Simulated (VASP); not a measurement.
The system is SnTe3.

```
Sn Te
1.0
     5.31000    0.00000    0.00000
     0.00000    5.31000    0.00000
     0.00000    0.00000    5.31000
Sn Te
1 3
Direct
  0.00000 0.00000 0.00000
  0.50000 0.00000 0.00000
  0.00000 0.00000 0.50000
  0.00000 0.50000 0.00000
```

| Item | Value |
| --- | --- |
| Program | VASP 6.6.1 |
| Task | relaxation of cell and atoms |
| Functional | PBE |
| Potentials or basis | VASP PAW PBE potentials, release 64 (Sn_d, Te) |
| Cutoff | 500 eV |
| k mesh | 3 × 3 × 3 |
| Occupations | methfessel-paxton, width 0.02 eV |
| Spin | no spin polarisation |

At the start: pressure 12.1 GPa; volume 37.43 Å³/atom.

**Question.** Where does the relaxation end?

**Answer.** Over 4 steps the energy falls by 337.7 meV/atom and the volume is 49.05 Å³/atom (+31.0 %); space group Pm-3m (No. 221, to 0.1 Å) before and after.

Step by step:
| step | energy change (eV) | largest force (eV/Å) | pressure (GPa) | volume (Å³) |
| --- | --- | --- | --- | --- |
| 1 | 0.0000 | 0.0000 | 12.08 | 149.72 |
| 2 | -1.1835 | 0.0000 | -2.03 | 219.60 |
| 3 | -1.3505 | 0.0000 | 0.13 | 194.95 |
| 4 | -1.3509 | 0.0000 | -0.02 | 196.20 |

Final structure:
```
Sn Te
1.0
     5.81080    0.00000    0.00000
     0.00000    5.81080    0.00000
     0.00000    0.00000    5.81080
Sn Te
1 3
Direct
  0.00000 0.00000 0.00000
  0.50000 0.00000 0.00000
  0.00000 0.00000 0.50000
  0.00000 0.50000 0.00000
```

Caveat: the k points lie up to 0.36 Å⁻¹ apart in the final cell, too coarse for converged energies and pressures of a metal; the volume moved by over 15 % at a fixed basis, so the end points are rough.

The PBE cell relaxation behind this (4 atoms in its input) took 2.1 min on one MPI rank of Intel Xeon 8259CL. The command was `mpirun -np 1 vasp_std > vasp.out`. The host was shared, so the time is rough.
